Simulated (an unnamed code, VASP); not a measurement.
**One calculation of Zr3TiGe8, two programs**

```xyz
12
Lattice="4.5755 -4.4822 0.0000 4.5755 4.4822 0.0000 0.0000 0.0000 5.2086" Properties=species:S:1:pos:R:3 pbc="T T T"
Zr    0.0000    0.0000    0.0000
Zr    2.2878    2.2411    1.2952
Zr    2.2878   -2.2411    3.9134
Ti    4.5755    0.0000    2.6043
Ge    4.5755   -2.9977    2.6043
Ge    4.5755    1.4392    0.0000
Ge    4.5755    2.9977    2.6043
Ge    4.5755   -1.4392    0.0000
Ge    2.3347    0.7663    3.8830
Ge    6.8163    0.7663    1.3256
Ge    6.8163   -0.7663    3.8830
Ge    2.3347   -0.7663    1.3256
```

Alike in both runs: functional PBE; k mesh 4 × 4 × 4; occupations gaussian, width 0.1 eV; no spin polarisation.

The unnamed code relaxed the structure, and its values are those at the end. VASP's run is a single point on that final structure, the one shown.

|  | VASP | unnamed code |
| --- | --- | --- |
| version | VASP 6.6.1 | unnamed code |
| potentials or method | VASP PAW PBE potentials, release 64 (Zr_sv, Ti_sv, Ge_d) | scalar-relativistic, plane waves, PAW |
| plane-wave cutoff (eV) | 500 | 420 |
| valence electrons in the cell | 160 | 160 |

```csv
,VASP,unnamed code,unnamed code less VASP
gap on the k mesh at the Fermi level (eV),none,none,-
pressure (GPa),0.1,0.0,-0.06
rms of the force components (eV/Å),0.007,0.007,0.0000
```

A gap of «none» marks a metal or a gap that the smearing closes.

Cost of the runs:

- unnamed code: 41 s of wall time on 4 threads of an Intel Xeon Platinum 8488C (Sapphire Rapids), started by `dft run input.yaml --threads 4 --pin off --max-ram 8192MiB --backend cpu --events-out ev --progress --plain --runs-dir out`.

Each run was timed once on a host shared with other jobs, which can slow it. The unnamed code's time covers its whole relaxation, of 5 steps. The unnamed code was a development build.
